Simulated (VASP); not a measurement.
Runs of VASP 6.6.1 on SiO2. The typed cell holds 6 atoms: a = 5.074 Å, b = 4.994 Å, c = 5.042 Å, α = 122.96°, β = 123.41°, γ = 83.94°. 

```tsv
k mesh	gap on the mesh (eV)	pressure (GPa)	largest force (eV/Å)
2 × 2 × 2	5.42	5.5	(b)
1 × 1 × 1	5.30	6.5	(a)
2 × 2 × 4	5.42	5.6	8.17
4 × 4 × 6	5.43	5.6	8.17
4 × 4 × 4	5.43	5.6	8.17
```

Alike in all rows: task single point; level LDA; potentials or basis VASP PAW LDA potentials, release 64 (Si, O); no spin polarisation; cell as given; cutoff (eV) 520; smearing gaussian 0.02 eV.

Q: Fill in the values left out.

A: (a) 7.90; (b) 8.16.

Caveats: some runs use coarse meshes; forces of over 1 eV/Å act on the atoms, so gaps and moduli don't describe the material at rest.

A k mesh can miss the band edges.

Timing: 5 timed runs behind this (LDA single point; inputs of 6 atoms) took 4.8 s to 2.1 min of wall time each (median 24 s), on one MPI rank of Intel Xeon Platinum 8488C (Sapphire Rapids). The hosts were shared with other jobs, which can slow a run.
